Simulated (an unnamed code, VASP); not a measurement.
## One calculation of Ag, two programs

```
Ag
1.0
     2.69560    0.00000    0.00000
    -1.34780    2.33446    0.00000
     0.00000    0.00000    4.59840
Ag
2
Direct
  0.33333 0.66667 0.25000
  0.66667 0.33333 0.75000
```

Change from the starting cell: strain -0.080 along x and y, -0.040 along z, atoms carried along.

Alike in both runs: task single point; functional r2SCAN; k mesh 18 × 18 × 10; occupations gaussian, width 0.15 eV; no spin polarisation.

|  | VASP | unnamed code |
| --- | --- | --- |
| version | VASP 6.6.1 | unnamed code |
| potentials or method | VASP PAW PBE potentials, release 64 (Ag) | scalar-relativistic, plane waves, PAW |
| plane-wave cutoff (eV) | 520 | 500 |
| valence electrons in the cell | 22 | 38 |

VASP gave:

```
gap on the k mesh at the Fermi level (eV)                     : none
pressure (GPa)                                                : 32.0
traceless stress, the component that is largest in VASP (GPa) : -6.41
```

Question: Which values does the unnamed code return?

Answer: gap on the k mesh at the Fermi level (eV): none; pressure (GPa): 31.3; traceless stress, the component that is largest in VASP (GPa): -6.31.

VASP's potentials were made for PBE, not for r2SCAN. A gap of «none» marks a metal or a gap that the smearing closes. Both programs put the cell under a high pressure, so it lies far from rest at this level. VASP's potentials hold 22 valence electrons a cell and the unnamed code's 38, so a difference there can come from the potentials and not from the codes.

Run times:

- unnamed code: 17 s of wall time on 1 thread of an Arm Neoverse V1, started by `dft run input.yaml --threads 1 --pin off --max-ram 2560MiB --backend cpu --events-out ev --progress --plain --runs-dir out`.

Each run was timed once on a shared host, so it is rough. A time includes anything else that the run computed. The unnamed code was a development build.
